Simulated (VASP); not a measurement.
**ZnSe: single point with PBE+D3(BJ)**

ZnSe, a slab with vacuum:

```
Zn Se
1.0
     4.20300    0.00000    0.00000
    -2.10150    3.63990    0.00000
     0.00000    0.00000   28.00000
Zn Se
1 1
Direct
  0.33333 0.66667 0.51275
  0.66667 0.33333 0.48725
```

```json
{"Program": "VASP 6.6.1", "Task": "single point", "Functional": "PBE", "Dispersion": "D3(BJ)", "Potentials or basis": "VASP PAW PBE potentials, release 64 (Zn, Se)", "Cutoff": "400 eV", "k mesh": "9 × 9 × 1", "Occupations": "gaussian, width 0.02 eV", "Spin": "no spin polarisation", "Dipole correction": "yes", "Further INCAR settings": "ALGO = Normal; EDIFF = 1e-06; NBANDS = 16; NELMDL = -8"}
```

```
Largest force              : 0.944 eV/Å
Band gap on the k mesh     : 1.64 eV
Dispersion energy per atom : -0.124 eV
```

Forces on the atoms (eV/Å):
```
Zn   0.000  0.000 -0.944
Se   0.000  0.000  0.944
```

Levels at points of the mesh, in eV from the valence-band top:
```csv
k point,band 7,band 8,band 9,band 10,band 11,band 12
"(0.00, 0.00, 0.00)",-1.80,0.00,0.00,1.64,3.98,5.05
```

Run time: 2.8 min on 1 thread of Intel Xeon 8259CL (shared host), peak memory 0.4 GiB.
